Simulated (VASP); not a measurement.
# AlAs (R3m) in VASP: a series of runs, part 2 of 2

VASP 6.6.1. Earlier steps stand in the parts before.

### 3 Relaxation of the atoms, PBEsol (strained cell)

INCAR

```
ALGO = Normal ; EDIFF = 1E-7
EDIFFG = -0.002 ; ENCUT = 450
GGA = PS ; GGA_COMPAT = F
IBRION = 2 ; ISIF = 2
ISMEAR = 0 ; LASPH = T
LCHARG = F ; LREAL = F
LWAVE = F ; NELM = 120
NELMIN = 4 ; NSW = 60
PREC = Accurate ; SIGMA = 0.02
```

KPOINTS

```
k-points
0
Gamma
  9 9 9
```

POSCAR

```
AlAs
1.0
   -0.0230920270      2.8204720448      2.8204720448
    2.8204720448     -0.0230920270      2.8204720448
    2.8204720448      2.8204720448     -0.0230920270
Al As
1 1
Direct
   -0.0006548779     -0.0006548779     -0.0006548779
    0.2506548779      0.2506548779      0.2506548779
```

Potentials or basis: VASP PAW PBE potentials, release 64 (Al, As).

Started as:

```bash
> cat potpaw_PBE.64/Al/POTCAR potpaw_PBE.64/As/POTCAR > POTCAR
> mpirun -np 1 vasp_std > vasp.out
```

OUTCAR:

```text
EDIFF = 1E-7
   EDIFFG = -0.002
   ENCUT = 450
   GGA = PS
   IBRION = 2
   ISIF = 2
   ISMEAR = 0
   LASPH = T
   LREAL = F
   NELM = 120
   NELMIN = 4
   NSW = 60
   PREC = Accurate

 ion  position               nearest neighbor table
   1  0.999  0.999  0.999-   2 2.45   2 2.46   2 2.46   2 2.46
   2  0.251  0.251  0.251-   1 2.45   1 2.46   1 2.46   1 2.46

  LATTYP: Found a trigonal (rhomboedric) cell.
 ALAT       =     3.9888166607
 COS(alpha) =     0.4917962254

  Lattice vectors:

 A1 = (  -0.0230920270,   2.8204720448,   2.8204720448)
 A2 = (   2.8204720448,  -0.0230920270,   2.8204720448)
 A3 = (   2.8204720448,   2.8204720448,  -0.0230920270)

Analysis of symmetry for initial positions (statically):
=====================================================================
 Subroutine PRICEL returns:
 Original cell was already a primitive cell.

 Routine SETGRP: Setting up the symmetry group for a
 trigonal (rhombohedral) supercell.

 Subroutine GETGRP returns: Found  6 space group operations
 (whereof  6 operations were pure point group operations)
 out of a pool of 12 trial point group operations.

The static configuration has the point symmetry C_3v.

Analysis of symmetry for dynamics (positions and initial velocities):
=====================================================================
 Subroutine PRICEL returns:
 Original cell was already a primitive cell.

 Routine SETGRP: Setting up the symmetry group for a
 trigonal (rhombohedral) supercell.

 Subroutine GETGRP returns: Found  6 space group operations
 (whereof  6 operations were pure point group operations)
 out of a pool of 12 trial point group operations.

The dynamic configuration has the point symmetry C_3v.

 Subroutine INISYM returns: Found  6 space group operations
 (whereof  6 operations are pure point group operations),
 and found     1 'primitive' translations

----------------------------------------------------------------------------------------

                                     Primitive cell

  volume of cell :      45.4251

  direct lattice vectors                    reciprocal lattice vectors
    -0.023092027  2.820472045  2.820472045    -0.175112904  0.176558440  0.176558440
     2.820472045 -0.023092027  2.820472045     0.176558440 -0.175112904  0.176558440
     2.820472045  2.820472045 -0.023092027     0.176558440  0.176558440 -0.175112904

  length of vectors
     3.988816661  3.988816661  3.988816661     0.304975892  0.304975892  0.304975892

  position of ions in fractional coordinates (direct lattice)
     0.999345122  0.999345122  0.999345122
     0.250654878  0.250654878  0.250654878

  ion indices of the primitive-cell ions
   primitive index   ion index
                 1           1
                 2           2

----------------------------------------------------------------------------------------

 KPOINTS: k-points

Automatic generation of k-mesh.
 Grid dimensions read from file:
 generate k-points for:    9    9    9

 Generating k-lattice:

  Cartesian coordinates                     Fractional coordinates (reciprocal lattice)
    -0.019456989  0.019617604  0.019617604     0.111111111  0.000000000  0.000000000
     0.019617604 -0.019456989  0.019617604     0.000000000  0.111111111  0.000000000
     0.019617604  0.019617604 -0.019456989     0.000000000  0.000000000  0.111111111

  Length of vectors
     0.033886210  0.033886210  0.033886210

  Shift w.r.t. Gamma in fractional coordinates (k-lattice)
     0.000000000  0.000000000  0.000000000

 Subroutine IBZKPT returns following result:
 ===========================================

 Found     85 irreducible k-points:

 Following reciprocal coordinates:
            Coordinates               Weight
  0.000000  0.000000  0.000000      1.000000
  0.111111  0.000000  0.000000      6.000000
  0.222222 -0.000000 -0.000000      6.000000
  0.333333  0.000000 -0.000000      6.000000
  0.444444 -0.000000 -0.000000      6.000000
  0.111111  0.111111  0.000000      6.000000
[... 16 lines left out ...]
 -0.333333  0.333333  0.000000      6.000000
  0.444444  0.444444 -0.000000      6.000000
 [... further k-points ...]
   k-points           NKPTS =     85   k-points in BZ     NKDIM =     85   number of bands    NBANDS=      8
   number of dos      NEDOS =    301   number of ions     NIONS =      2
   total plane-waves  NPLWV =  21952
   dimension x,y,z NGX =    28 NGY =   28 NGZ =   28
   dimension x,y,z NGXF=    56 NGYF=   56 NGZF=   56
   ions per type =               1   1
   NGX,Y,Z   is equivalent  to a cutoff of  11.67, 11.67, 11.67 a.u.
   NGXF,Y,Z  is equivalent  to a cutoff of  23.34, 23.34, 23.34 a.u.
 SYSTEM =  unknown system
   PREC   = accura    normal or accurate (medium, high low for compatibility)
   ISTART =      0    job   : 0-new  1-cont  2-samecut
   ICHARG =      2    charge: 1-file 2-atom 10-const
   ISPIN  =      1    spin polarized calculation?
   LNONCOLLINEAR =      F non collinear calculations
   LSORBIT =      F    spin-orbit coupling
   LASPH  =      T    aspherical Exc in radial PAW
   ENCUT  =  450.0 eV  33.07 Ry    5.75 a.u.   6.90  6.90  6.90*2*pi/ulx,y,z
   NELM   =    120;   NELMIN=  4; NELMDL= -5     # of ELM steps
   EDIFF  = 0.1E-06   stopping-criterion for ELM
   LREAL  =      F    real-space projection
   EDIFFG = -.2E-02   stopping-criterion for IOM
   NSW    =     60    number of steps for IOM
   IBRION =      2    ionic relax: 0-MD 1-quasi-New 2-CG
   NFREE  =      1    steps in history (QN), initial steepest desc. (CG)
   ISIF   =      2    stress and relaxation
   ISYM   =      2    0-nonsym 1-usesym 2-fastsym
   POTIM  = 0.5000    time-step for ionic-motion
   TEBEG  =    0.0;   TEEND  =   0.0 temperature during run
   PSTRESS=    0.0 pullay stress
   NELECT =       8.0000    total number of electrons
   NUPDOWN=      -1.0000    fix difference up-down
   EMIN   =  10.00;   EMAX   =-10.00  energy-range for DOS
   EFERMI =   0.00;   METHOD = LEGACY
   ISMEAR =     0;   SIGMA  =   0.02  broadening in eV -4-tet -1-fermi 0-gaus
   EFERMI_NEDOS =   21; number of points for ismear=-14 and -15
   IALGO  =     38    algorithm
   IMIX   =      4    mixing-type and parameters
     AMIX     =   0.40;   BMIX     =  1.00
     AMIX_MAG =   1.60;   BMIX_MAG =  1.00
  volume/ion in A,a.u.               =      22.71       153.27
  Fermi-wavevector in a.u.,A,eV,Ry     =   0.917641  1.734090 11.456985  0.842065
  Thomas-Fermi vector in A             =   2.042633
   LORBIT       =      0    0 simple, 1 ext, 2 COOP (PROOUT), +10 PAW based schemes
   GGA     = PS    functional components
   LHFCALC =     F    Hartree Fock is set to
   AEXX    =    0.0000 exact exchange contribution
   IVDW    =     0    specifies the selected vdW correction
   LEPSILON=     F    determine dielectric tensor
   LRPA    =     F    only Hartree local field effects (RPA)
 conjugate gradient relaxation of ions
 non-spin polarized calculation
 Gauss-broadening in eV      SIGMA  =   0.02
  energy-cutoff  :      450.00
  volume of cell :       45.43
 maximum number of plane-waves:      1002
   NGX = 13   NGY = 13   NGZ = 13

 number of electron       7.9999999 magnetization

 Free energy of the ion-electron system (eV)
  ---------------------------------------------------
  ext. energy  EPLUGINS =         0.00000000
  ---------------------------------------------------
  free energy    TOTEN  =       -10.06334980 eV

  energy without entropy =      -10.06334980  energy(sigma->0) =      -10.06334980

 E-fermi :   3.9737     XC(G=0):  -9.1896

 val. band max:        3.8575106591   @ k =   0.0000   0.0000   0.0000
 cond. band min:       5.1755326509   @ k =   0.4444   0.4444  -0.0000
 fundamental gap:      1.3180219919
 Fermi energy:         3.9736671710

 k-point     1 :       0.0000    0.0000    0.0000
  band No.  band energies     occupation
      1      -8.0902      2.00000
      2       3.7529      2.00000
      3       3.7529      2.00000
      4       3.8575      2.00000
      5       5.7481      0.00000
      6       8.0027      0.00000
      7       8.0027      0.00000
      8       8.1480      0.00000
[... 243 lines left out ...]
 k-point    24 :       0.4444    0.4444   -0.0000
  band No.  band energies     occupation
      1      -6.2150      2.00000
      2      -1.5008      2.00000
      3       1.6002      2.00000
      4       1.6977      2.00000
      5       5.1755      0.00000
      6       6.0855      0.00000
      7      13.6150      0.00000
      8      13.6420      0.00000

 [... further k-points ...]

------------------------ aborting loop because EDIFF is reached ----------------------------------------

  FORCE on cell =-STRESS in cart. coord.  units (eV):
  Direction    XX          YY          ZZ          XY          YZ          ZX
  --------------------------------------------------------------------------------------
  -------------------------------------------------------------------------------------
  Total        0.1936429      0.1936429      0.1936429      0.1179270      0.1179270      0.1179270
  in kB        6.8299238      6.8299238      6.8299238      4.1593706      4.1593706      4.1593706
  external PRESSURE =       6.8299238 kB  Pullay stress =       0.0000000 kB

 VOLUME and BASIS-vectors are now :
 -----------------------------------------------------------------------------
  energy-cutoff  :      450.00
  volume of cell :       45.43
      direct lattice vectors                 reciprocal lattice vectors
    -0.023092027  2.820472045  2.820472045    -0.175112904  0.176558440  0.176558440
     2.820472045 -0.023092027  2.820472045     0.176558440 -0.175112904  0.176558440
     2.820472045  2.820472045 -0.023092027     0.176558440  0.176558440 -0.175112904

 POSITION                                       TOTAL-FORCE (eV/Angst)
 -----------------------------------------------------------------------------------
      5.61417      5.61417      5.61417         0.000523      0.000523      0.000523
      1.40814      1.40814      1.40814        -0.000523     -0.000523     -0.000523
 -----------------------------------------------------------------------------------
    total drift:                                0.000021      0.000021      0.000021

  FREE ENERGIE OF THE ION-ELECTRON SYSTEM (eV)
  ---------------------------------------------------
  free  energy   TOTEN  =       -10.0633497960 eV

  energy  without entropy=      -10.0633497960  energy(sigma->0) =      -10.06334980

 reached required accuracy - stopping structural energy minimisation
```

OSZICAR:

```text
N       E                     dE             d eps       ncg     rms          rms(c)
DAV:   1     0.121592222739E+02    0.12159E+02   -0.28955E+03  1368   0.663E+02
DAV:   2    -0.979752493694E+01   -0.21957E+02   -0.20965E+02  1848   0.859E+01
DAV:   3    -0.103287775792E+02   -0.53125E+00   -0.53125E+00  1728   0.177E+01
DAV:   4    -0.103309646157E+02   -0.21870E-02   -0.21870E-02  2112   0.129E+00
DAV:   5    -0.103309705517E+02   -0.59360E-05   -0.59360E-05  1784   0.524E-02    0.327E+00
DAV:   6    -0.101123338967E+02    0.21864E+00   -0.41713E-01  1528   0.290E+00    0.186E+00
DAV:   7    -0.100650985656E+02    0.47235E-01   -0.18904E-01  1848   0.207E+00    0.662E-01
DAV:   8    -0.100632531572E+02    0.18454E-02   -0.97875E-03  1368   0.595E-01    0.919E-02
DAV:   9    -0.100632994164E+02   -0.46259E-04   -0.32535E-04  1904   0.137E-01    0.500E-02
DAV:  10    -0.100633481979E+02   -0.48782E-04   -0.57144E-05  1616   0.540E-02    0.660E-03
DAV:  11    -0.100633498476E+02   -0.16497E-05   -0.73529E-06  1784   0.152E-02    0.330E-03
DAV:  12    -0.100633497837E+02    0.63929E-07   -0.12399E-06  1744   0.620E-03    0.153E-03
DAV:  13    -0.100633497960E+02   -0.12270E-07   -0.44565E-08   856   0.149E-03
   1 F= -.10063350E+02 E0= -.10063350E+02  d E =-.100633E+02
```

Run time: 35 s. Hardware: 1 thread of AMD EPYC 7R13, shared host; peak memory 0.14 GiB.

Results:

* Free energy: -10.0633 eV
* Pressure after relaxing: 0.7 GPa
* Band gap on the k mesh: 1.32 eV (least direct gap 1.89 eV)

Final structure:
```yaml
crystal:
  lattice:
    - [-0.02309, 2.82047, 2.82047]
    - [2.82047, -0.02309, 2.82047]
    - [2.82047, 2.82047, -0.02309]
  atoms:
    - { symbol: Al, position: [0.99935, 0.99935, 0.99935] }
    - { symbol: As, position: [0.25065, 0.25065, 0.25065] }
```

Caveat: the cell differs from its parent crystal (strained cell); the relaxation stopped at its first step, so nothing moved; the PAW data sets were made with another functional, which shifts forces and pressure a little; an odd mesh through Γ misses points on the zone boundary, where band edges can lie.
